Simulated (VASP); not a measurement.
Input of a VASP 6.6.1 run:

File INCAR:

```
SYSTEM = Bi5Au
ALGO     = Fast           ! electronic algorithm
EDIFF    = 1E-6           ! SCF threshold, eV
ENCUT    = 520            ! plane-wave cutoff, eV
GGA      = PE             ! functional
ISIF     = 2              ! what is computed and relaxed
ISMEAR   = 0              ! smearing method
ISYM     = 0            
LASPH    = .TRUE.         ! aspherical terms in the spheres
LCHARG   = .TRUE.         ! write CHGCAR
LELF     = .TRUE.         ! ELF
LREAL    = .FALSE.        ! projectors in reciprocal space
LVHAR    = .TRUE.       
LWAVE    = .FALSE.        ! write WAVECAR
NBANDS   = 98             ! bands
NELM     = 60             ! most SCF steps
PREC     = Accurate       ! precision mode
SIGMA    = 0.1            ! smearing width, eV
```

Contents of KPOINTS:

```
Automatic mesh
0
Gamma
  2 2 2
  0.5 0.5 0.5
```

The input POSCAR:

```
Bi5Au
1.0
   -3.5431986142     -4.0175491946      3.4305632576
   -4.6678733404      3.9272004087     -4.6455867697
    1.0737387651     -6.0581830989     -5.8755647353
Au Bi
2 10
Direct
    0.7955211876      0.0248162213      0.6098123610
    0.2958979786      0.0245880414      0.6098810426
    0.5994962059      0.6496380380      0.6955024882
    0.0994983213      0.6496276144      0.6958876765
    0.7329897698      0.8819426260      0.2835229112
    0.2329340711      0.8817089044      0.2834425680
    0.9735091741      0.3405154494      0.4231207160
    0.4732914271      0.3400129214      0.4227891451
    0.5307033815      0.5072912477      0.0527784461
    0.0306028316      0.5069437561      0.0529557285
    0.3651556188      1.0940951078     -0.0603884002
    0.8650789159      0.0939391994     -0.0604061135
```

Potentials or basis: VASP PAW PBE potentials, release 64 (Au, Bi_d).

Launch:

```sh
$ cat potpaw_PBE.64/Au/POTCAR potpaw_PBE.64/Bi_d/POTCAR > POTCAR
$ mpirun -np 1 vasp_std > vasp.out
```

Question: Estimate the largest force.

Answer: 0.034 eV/Å.

Question: What does it give for the band gap on the k mesh?

Answer: Zero (bands 86 and 87 overlap by 0.20 eV).

Question: What does it give for the pressure?

Answer: -0.1 GPa.

Forces in eV/Å, atoms in the order of the input:
```
Au   0.000  0.006  0.016
Au  -0.001  0.011  0.015
Bi   0.015  0.010  0.029
Bi   0.013  0.012  0.029
Bi   0.003 -0.014 -0.008
Bi   0.000 -0.013 -0.014
Bi  -0.017  0.017  0.001
Bi  -0.021  0.016 -0.004
Bi  -0.004 -0.004 -0.019
Bi  -0.005 -0.001 -0.021
Bi   0.009 -0.021 -0.012
Bi   0.008 -0.020 -0.011
```

Caveat: the k points lie up to 0.52 Å⁻¹ apart; spin-orbit coupling is left out, which moves the levels of the heavy elements.

The PBE single point behind this (12 atoms in its input) took 6.3 min of wall time on one MPI rank of Intel Xeon Platinum 8488C (Sapphire Rapids). The host was shared, so the time is rough.
